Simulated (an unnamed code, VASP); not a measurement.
## TiSi6Mo in VASP and in the unnamed code

```xyz
8
Lattice="3.9009 0.0000 0.0000 0.0000 1.7189 8.7285 0.0000 -1.7189 8.7285" Properties=species:S:1:pos:R:3 pbc="T T T"
Ti    0.0000    0.0000   16.1120
Si    0.0000    0.0000    5.4326
Si    0.0000    0.0000    3.0464
Si    1.9504    0.0000   11.9789
Si    1.9504    0.0000   14.3137
Si    0.0000    0.0000    9.5344
Si    1.9504    0.0000    8.0048
Mo    1.9504    0.0000    1.4053
```

Alike in both runs: functional PBE; k mesh 8 × 10 × 10; occupations gaussian, width 0.1 eV; no spin polarisation.

The unnamed code relaxed the structure, and its values are those at the end. VASP's run is a single point on that final structure, the one shown.

```csv
,VASP,unnamed code
version,VASP 6.6.1,unnamed code
potentials or method,"VASP PAW PBE potentials, release 64 (Ti_sv, Si, Mo_sv)","scalar-relativistic, plane waves, PAW"
plane-wave cutoff (eV),520,420
valence electrons in the cell,50,50
```

```csv
,VASP,unnamed code,unnamed code less VASP
gap on the k mesh at the Fermi level (eV),none,none,-
pressure (GPa),0.0,0.0,-0.01
rms of the force components (eV/Å),0.004,0.000,-0.0042
```

A gap of «none» marks a metal or a gap that the smearing closes. The functional is the same, so the differences come from potentials, cutoffs and numerics.

Time and hardware:

|  | VASP | unnamed code |
| --- | --- | --- |
| wall time | not given | 98 s |
| run on | 1 core | 3 threads |
| processor | Intel Xeon 6975P-C (Granite Rapids) | Intel Xeon at 2.7 GHz |
| launch command | `mpirun -np 1 vasp_std > vasp.out` | `dft run input.yaml --threads 3 --pin off --max-ram 7680MiB --backend cpu --events-out ev --progress --plain --runs-dir out` |

Each time is that of a single run on a host shared with other jobs, which can slow it. The unnamed code's time covers its whole relaxation, of 5 steps. The unnamed code was a development build.
